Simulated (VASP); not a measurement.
Input of a VASP 6.6.1 run:

INCAR

```
ALGO = Normal ; EDIFF = 1E-6
ENCUT = 500 ; GGA = PE
GGA_COMPAT = F ; ISIF = 2
ISMEAR = 0 ; LASPH = T
LCHARG = T ; LELF = T
LREAL = F ; LVHAR = T
LWAVE = F ; NBANDS = 11
NELM = 120 ; PREC = Accurate
SIGMA = 0.02
```

The input KPOINTS:

```
k-points
0
Gamma
  12 12 12
```

File POSCAR:

```
Si
1.0
    0.0000000000      2.7351124801      2.7351124801
    2.7351124801      0.0000000000      2.7351124801
    2.7351124801      2.7351124801      0.0000000000
Si
2
Direct
    0.0000000000      0.0000000000      0.0000000000
    0.2500000000      0.2500000000      0.2500000000
```

Potentials or basis: VASP PAW PBE potentials, release 64 (Si).

Command:

```console
$ cat potpaw_PBE.64/Si/POTCAR > POTCAR
$ mpirun -np 1 vasp_std > vasp.out
```

(1) Estimate the pressure.

(2) What does it give for the band gap on the k mesh?

## Answers

(1) -0.1 GPa.

(2) 0.61 eV (least direct gap 2.56 eV).

The PBE single point behind this (2 atoms in its input) took 19 s of wall time on one MPI rank of Intel Xeon 8481C. The host was shared, so the time is rough.
